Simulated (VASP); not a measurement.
# Zn5O3 (I4/mmm) in VASP: single point with PBE

Aim: the single point of Zn5O3 with PBE.

Program: VASP 6.6.1. These are calculated values, not measurements. Logs are shortened: lines on timing, memory, paths and dates and some standing lists are left out, and cuts for length are marked.

### Step 1. The cell of the first run

Symmetry: I4/mmm, No. 139, tetragonal system. Conventional cell: a = 3.082 Å, b = 3.082 Å, c = 19.923 Å, α = 90.00°, β = 90.00°, γ = 90.00°. Within 2.9 Å of Zn (site symmetry 4mm) lie 1 O at 2.18 Å and 4 Zn at 2.52 Å. Within 2.9 Å of Zn (site symmetry 4/mmm) lie 6 O at 2.17 to 2.18 Å. Within 2.9 Å of Zn (site symmetry 4mm) lie 5 O at 2.17 to 2.18 Å. Within 2.9 Å of O (site symmetry 4mm) lie 6 Zn at 2.17 to 2.18 Å. Within 2.9 Å of O (site symmetry 4/mmm) lie 6 Zn at 2.17 to 2.18 Å.

### Step 2. Single point, PBE

File INCAR:

```
PREC = Accurate ; ENCUT = 520
EDIFF = 1E-6 ; ISMEAR = 0
SIGMA = 0.1 ; LREAL = False
LASPH = True ; NELM = 80
ALGO = Normal ; ISIF = 2
LWAVE = False ; LCHARG = True
GGA = PE ; LELF = True
LVHAR = True ; NBANDS = 49
```

File KPOINTS:

```
Automatic mesh
0
Gamma
  14 14 14
```

File POSCAR:

```
Zn5O3
1.0
   -1.5411215293      1.5411215293      9.9615193677
    1.5411215293     -1.5411215293      9.9615193677
    1.5411215293      1.5411215293     -9.9615193677
Zn O
5 3
Direct
    0.2180969463      0.2180969463      0.0000000000
    0.7819030537      0.7819030537      0.0000000000
    0.0000000000      0.0000000000      0.0000000000
    0.3910399875      0.3910399875      0.0000000000
    0.6089600125      0.6089600125      0.0000000000
    0.1088554368      0.1088554368      0.0000000000
    0.8911445632      0.8911445632      0.0000000000
    0.5000000000      0.5000000000      0.0000000000
```

Potentials or basis: VASP PAW PBE potentials, release 64 (Zn, O).

Launch:

```bash
cat potpaw_PBE.64/Zn/POTCAR potpaw_PBE.64/O/POTCAR > POTCAR
mpirun -np 1 vasp_std > vasp.out
```

OUTCAR:

```text
PREC = Accurate
   ENCUT = 520
   EDIFF = 1E-6
   ISMEAR = 0
   LREAL = False
   LASPH = True
   NELM = 80
   ISIF = 2
   GGA = PE

 ion  position               nearest neighbor table
   1  0.218  0.218  0.000-   6 2.18   2 2.52   2 2.52   2 2.52   2 2.52
   2  0.782  0.782  0.000-   7 2.18   1 2.52   1 2.52   1 2.52   1 2.52
   3  0.000  0.000  0.000-   6 2.17   7 2.17   8 2.18   8 2.18   8 2.18   8 2.18
   4  0.391  0.391  0.000-   8 2.17   7 2.18   7 2.18   7 2.18   7 2.18
   5  0.609  0.609  0.000-   8 2.17   6 2.18   6 2.18   6 2.18   6 2.18
   6  0.109  0.109  0.000-   3 2.17   1 2.18   5 2.18   5 2.18   5 2.18   5 2.18
   7  0.891  0.891  0.000-   3 2.17   2 2.18   4 2.18   4 2.18   4 2.18   4 2.18
   8  0.500  0.500  0.000-   4 2.17   5 2.17   3 2.18   3 2.18   3 2.18   3 2.18

  LATTYP: Found a body centered tetragonal cell.
 ALAT       =     3.0822430586
 C/A-ratio  =     6.4638116971

  Lattice vectors:

 A1 = (  -1.5411215293,   1.5411215293,   9.9615193677)
 A2 = (   1.5411215293,  -1.5411215293,   9.9615193677)
 A3 = (   1.5411215293,   1.5411215293,  -9.9615193677)

Analysis of symmetry for initial positions (statically):
=====================================================================
 Subroutine PRICEL returns:
 Original cell was already a primitive cell.

 Routine SETGRP: Setting up the symmetry group for a
 body centered tetragonal supercell.

 Subroutine GETGRP returns: Found 16 space group operations
 (whereof 16 operations were pure point group operations)
 out of a pool of 16 trial point group operations.

The static configuration has the point symmetry D_4h.

Analysis of symmetry for dynamics (positions and initial velocities):
=====================================================================
 Subroutine PRICEL returns:
 Original cell was already a primitive cell.

 Routine SETGRP: Setting up the symmetry group for a
 body centered tetragonal supercell.

 Subroutine GETGRP returns: Found 16 space group operations
 (whereof 16 operations were pure point group operations)
 out of a pool of 16 trial point group operations.

The dynamic configuration has the point symmetry D_4h.

 Subroutine INISYM returns: Found 16 space group operations
 (whereof 16 operations are pure point group operations),
 and found     1 'primitive' translations

----------------------------------------------------------------------------------------

                                     Primitive cell

  volume of cell :      94.6366

  direct lattice vectors                    reciprocal lattice vectors
    -1.541121529  1.541121529  9.961519368     0.000000000  0.324439047  0.050193146
     1.541121529 -1.541121529  9.961519368     0.324439047  0.000000000  0.050193146
     1.541121529  1.541121529 -9.961519368     0.324439047  0.324439047  0.000000000

  length of vectors
    10.197155449 10.197155449 10.197155449     0.328298716  0.328298716  0.458826100

  position of ions in fractional coordinates (direct lattice)
     0.218096946  0.218096946  0.000000000
     0.781903054  0.781903054  0.000000000
     0.000000000  0.000000000  0.000000000
     0.391039988  0.391039988  0.000000000
     0.608960012  0.608960012  0.000000000
     0.108855437  0.108855437  0.000000000
     0.891144563  0.891144563  0.000000000
     0.500000000  0.500000000  0.000000000

  ion indices of the primitive-cell ions
   primitive index   ion index
                 1           1
                 2           2
                 3           3
                 4           4
                 5           5
                 6           6
                 7           7
                 8           8

----------------------------------------------------------------------------------------

 KPOINTS: Automatic mesh

Automatic generation of k-mesh.
 Grid dimensions read from file:
 generate k-points for:   14   14   14

 Generating k-lattice:

  Cartesian coordinates                     Fractional coordinates (reciprocal lattice)
     0.000000000  0.023174218  0.003585225     0.071428571  0.000000000  0.000000000
     0.023174218  0.000000000  0.003585225     0.000000000  0.071428571  0.000000000
     0.023174218  0.023174218  0.000000000     0.000000000  0.000000000  0.071428571

  Length of vectors
     0.023449908  0.023449908  0.032773293

  Shift w.r.t. Gamma in fractional coordinates (k-lattice)
     0.000000000  0.000000000  0.000000000

 Subroutine IBZKPT returns following result:
 ===========================================

 Found    244 irreducible k-points:

 Following reciprocal coordinates:
            Coordinates               Weight
  0.000000  0.000000  0.000000      1.000000
  0.071429  0.000000  0.000000      8.000000
  0.142857  0.000000 -0.000000      8.000000
  0.214286 -0.000000  0.000000      8.000000
  0.285714  0.000000  0.000000      8.000000
  0.357143  0.000000 -0.000000      8.000000
[... 16 lines left out ...]
  0.214286  0.142857 -0.000000     16.000000
  0.285714  0.142857  0.000000     16.000000
 [... further k-points ...]
   k-points           NKPTS =    244   k-points in BZ     NKDIM =    244   number of bands    NBANDS=     49
   number of dos      NEDOS =    301   number of ions     NIONS =      8
   total plane-waves  NPLWV = 512000
   dimension x,y,z NGX =    80 NGY =   80 NGZ =   80
   dimension x,y,z NGXF=   160 NGYF=  160 NGZF=  160
   ions per type =               5   3
   NGX,Y,Z   is equivalent  to a cutoff of  13.04, 13.04, 13.04 a.u.
   NGXF,Y,Z  is equivalent  to a cutoff of  26.09, 26.09, 26.09 a.u.
 SYSTEM =  unknown system
   PREC   = accura    normal or accurate (medium, high low for compatibility)
   ISTART =      0    job   : 0-new  1-cont  2-samecut
   ICHARG =      2    charge: 1-file 2-atom 10-const
   ISPIN  =      1    spin polarized calculation?
   LNONCOLLINEAR =      F non collinear calculations
   LSORBIT =      F    spin-orbit coupling
   LASPH  =      T    aspherical Exc in radial PAW
   ENCUT  =  520.0 eV  38.22 Ry    6.18 a.u.  18.96 18.96 18.96*2*pi/ulx,y,z
   NELM   =     80;   NELMIN=  2; NELMDL= -5     # of ELM steps
   EDIFF  = 0.1E-05   stopping-criterion for ELM
   LREAL  =      F    real-space projection
   EDIFFG = 0.1E-04   stopping-criterion for IOM
   NSW    =      0    number of steps for IOM
   IBRION =     -1    ionic relax: 0-MD 1-quasi-New 2-CG
   NFREE  =      0    steps in history (QN), initial steepest desc. (CG)
   ISIF   =      2    stress and relaxation
   ISYM   =      2    0-nonsym 1-usesym 2-fastsym
   POTIM  = 0.5000    time-step for ionic-motion
   TEBEG  =    0.0;   TEEND  =   0.0 temperature during run
   PSTRESS=    0.0 pullay stress
   NELECT =      78.0000    total number of electrons
   NUPDOWN=      -1.0000    fix difference up-down
   EMIN   =  10.00;   EMAX   =-10.00  energy-range for DOS
   EFERMI =   0.00;   METHOD = LEGACY
   ISMEAR =     0;   SIGMA  =   0.10  broadening in eV -4-tet -1-fermi 0-gaus
   EFERMI_NEDOS =   21; number of points for ismear=-14 and -15
   IALGO  =     38    algorithm
   IMIX   =      4    mixing-type and parameters
     AMIX     =   0.40;   BMIX     =  1.00
     AMIX_MAG =   1.60;   BMIX_MAG =  1.00
  volume/ion in A,a.u.               =      11.83        79.83
  Fermi-wavevector in a.u.,A,eV,Ry     =   1.534923  2.900584 32.055169  2.355988
  Thomas-Fermi vector in A             =   2.641783
   LORBIT       =      0    0 simple, 1 ext, 2 COOP (PROOUT), +10 PAW based schemes
   GGA     = PE    functional components
   LHFCALC =     F    Hartree Fock is set to
   AEXX    =    0.0000 exact exchange contribution
   IVDW    =     0    specifies the selected vdW correction
   LEPSILON=     F    determine dielectric tensor
   LRPA    =     F    only Hartree local field effects (RPA)
 non-spin polarized calculation
 Gauss-broadening in eV      SIGMA  =   0.10
  energy-cutoff  :      520.00
  volume of cell :       94.64
 maximum number of plane-waves:      2572
 NGX is ok and might be reduce to    80

 number of electron      78.0000021 magnetization

 Free energy of the ion-electron system (eV)
  ---------------------------------------------------
  ext. energy  EPLUGINS =         0.00000000
  ---------------------------------------------------
  free energy    TOTEN  =       -27.09645150 eV

  energy without entropy =      -27.09164999  energy(sigma->0) =      -27.09405075

 E-fermi :   4.0884     XC(G=0): -11.7135

 val. band max:        4.0583083895   @ k =  -0.2857  -0.2857   0.2143
 cond. band min:       4.1005244101   @ k =  -0.1429  -0.2857   0.1429
 fundamental gap:      0.0422160206
 Fermi energy:         4.0883739541

 k-point     1 :       0.0000    0.0000    0.0000
  band No.  band energies     occupation
      1     -16.2979      2.00000
      2     -15.9002      2.00000
      3     -15.3204      2.00000
      4      -5.4931      2.00000
      5      -4.3881      2.00000
      6      -4.3086      2.00000
[... 41 lines left out ...]
     48      13.2001      0.00000
     49      14.8873      0.00000

 k-point     2 :       0.0714    0.0000    0.0000
  band No.  band energies     occupation
      1     -16.2664      2.00000
      2     -15.8767      2.00000
      3     -15.3071      2.00000
      4      -5.4296      2.00000
      5      -4.3764      2.00000
      6      -4.3091      2.00000
[... 41 lines left out ...]
     48      13.4761      0.00000
     49      14.0209      0.00000

 k-point     3 :       0.1429    0.0000   -0.0000
  band No.  band energies     occupation
      1     -16.1749      2.00000
      2     -15.8097      2.00000
      3     -15.2711      2.00000
      4      -5.2518      2.00000
      5      -4.3601      2.00000
      6      -4.3063      2.00000
[... 1081 lines left out ...]
     48      12.2480      0.00000
     49      12.5932      0.00000

 k-point    24 :       0.2857    0.1429    0.0000
  band No.  band energies     occupation
      1     -15.7725      2.00000
      2     -15.5355      2.00000
      3     -15.1507      2.00000
      4      -4.6580      2.00000
      5      -4.5163      2.00000
      6      -4.3000      2.00000
[... 41 lines left out ...]
     48      11.8562      0.00000
     49      12.5999      0.00000

 [... further k-points ...]

------------------------ aborting loop because EDIFF is reached ----------------------------------------

  FORCE on cell =-STRESS in cart. coord.  units (eV):
  Direction    XX          YY          ZZ          XY          YZ          ZX
  --------------------------------------------------------------------------------------
  -------------------------------------------------------------------------------------
  Total        0.3595736      0.3595736      0.3606855      0.0000000     -0.0000000      0.0000000
  in kB        6.0875001      6.0875001      6.1063257      0.0000000     -0.0000000      0.0000000
  external PRESSURE =       6.0937753 kB  Pullay stress =       0.0000000 kB

 VOLUME and BASIS-vectors are now :
 -----------------------------------------------------------------------------
  energy-cutoff  :      520.00
  volume of cell :       94.64
      direct lattice vectors                 reciprocal lattice vectors
    -1.541121529  1.541121529  9.961519368     0.000000000  0.324439047  0.050193146
     1.541121529 -1.541121529  9.961519368     0.324439047  0.000000000  0.050193146
     1.541121529  1.541121529 -9.961519368     0.324439047  0.324439047  0.000000000

 POSITION                                       TOTAL-FORCE (eV/Angst)
 -----------------------------------------------------------------------------------
      0.00000      0.00000      4.34515         0.000000      0.000000      0.001867
      0.00000      0.00000     15.57788         0.000000      0.000000     -0.001867
      0.00000      0.00000      0.00000         0.000000      0.000000     -0.000000
      0.00000      0.00000      7.79070        -0.000000     -0.000000     -0.029836
      0.00000      0.00000     12.13233        -0.000000     -0.000000      0.029836
      0.00000      0.00000      2.16873        -0.000000     -0.000000      0.010623
      0.00000      0.00000     17.75431         0.000000      0.000000     -0.010623
      0.00000      0.00000      9.96152         0.000000      0.000000     -0.000000
 -----------------------------------------------------------------------------------
    total drift:                               -0.000000      0.000000     -0.000000

  FREE ENERGIE OF THE ION-ELECTRON SYSTEM (eV)
  ---------------------------------------------------
  free  energy   TOTEN  =       -27.0964515016 eV

  energy  without entropy=      -27.0916499914  energy(sigma->0) =      -27.09405075
```

It took 2.4 h on 1 thread of Intel Xeon Platinum 8559C (Emerald Rapids), shared host; peak memory 1.5 GiB.

Results:

| Item | Value |
| --- | --- |
| Free energy | -27.0965 eV |
| Pressure | 0.6 GPa |
| Largest force | 0.030 eV/Å |
| Band gap on the k mesh | zero (bands 39 and 40 overlap by 1.75 eV) |

Forces in eV/Å, atoms in the order of the input:
```
Zn   0.000  0.000  0.002
Zn   0.000  0.000 -0.002
Zn   0.000  0.000  0.000
Zn   0.000  0.000 -0.030
Zn   0.000  0.000  0.030
O    0.000  0.000  0.011
O    0.000  0.000 -0.011
O    0.000  0.000  0.000
```

Levels at points of the mesh, in eV from the Fermi level:
```
           k point  band 35  band 36  band 37  band 38  band 39  band 40  band 41  band 42  band 43  band 44
(0.00, 0.00, 0.00)    -4.26    -4.26    -3.73    -3.73    -1.38    -1.34     1.68     3.00     5.59     6.01
(0.50, 0.00, 0.00)    -3.63    -2.74    -2.66    -2.60    -2.41     1.21     1.59     3.52     3.91     4.25
(0.50, 0.50, 0.00)    -4.93    -4.66    -4.63    -0.84    -0.84    -0.09     0.19     1.51     2.23     2.94
(0.50, 0.50, 0.50)    -4.23    -3.96    -3.73    -3.73    -2.84     0.08     1.58     2.17     6.00     6.00
```

The gap in the log of VASP goes by the Fermi energy; the results here count the filled bands.